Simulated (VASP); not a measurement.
A run of VASP 6.6.1:

File INCAR:

```
SYSTEM = TiSi16
ALGO = Normal
EDIFF = 1E-7
ENCUT = 520
GGA = PE
ISIF = 2
ISMEAR = -1
IVDW = 12
LASPH = .True.
LCHARG = .False.
LREAL = Auto
LWAVE = .False.
NBANDS = 52
NELM = 80
PREC = Accurate
SIGMA = 0.05
```

KPOINTS

```
k-points
0
Gamma
  2 2 2
  0 0 0
```

POSCAR

```
TiSi16
1.0
    0.0000000000      5.4300000000      5.4300000000
    5.4300000000      0.0000000000      5.4300000000
    5.4300000000      5.4300000000      0.0000000000
Si Ti
16 1
Direct
   -0.0361141805      0.0474217311      0.0392449355
    0.1303867403      0.1441068140      0.1488397790
    0.0111049724     -0.0145856354      0.5019889503
    0.1097882136      0.1272651934      0.6683149171
    0.0608379374      0.4959392265     -0.0408011050
    0.1290239411      0.6653775322      0.1046777164
   -0.0205156538      0.5174033149      0.4851565378
    0.1327716390      0.6212799263      0.6113351750
    0.4886924494     -0.0520073665      0.0466666667
    0.5965561694      0.1722099448      0.1127808471
    0.4776611418     -0.0044567219      0.4766482505
    0.6289134438      0.0714917127      0.6217679558
    0.5133333333      0.5267955801     -0.0223572744
    0.6739410681      0.5862062615      0.1179373849
    0.5078545120      0.4586095764      0.4988121547
    0.5980939227      0.6068232044      0.6225138122
    0.8729558011      0.8902117864      0.8795488029
```

Potentials or basis: VASP PAW PBE potentials, release 64 (Si, Ti_sv).

The run is started by

```sh
$ cat potpaw_PBE.64/Si/POTCAR potpaw_PBE.64/Ti_sv/POTCAR > POTCAR
$ mpirun -np 1 vasp_std > vasp.out
```

Hardware: 1 thread of AMD EPYC 9R45 96-Core Processor (Zen 5), with other jobs on the host.

Q: How long does it take, and how much memory?

A: Wall time 3.7 min on 1 thread of AMD EPYC 9R45 96-Core Processor (Zen 5), on a shared host, peak memory 0.45 GiB. Counts: scf iterations 16, k points 8.
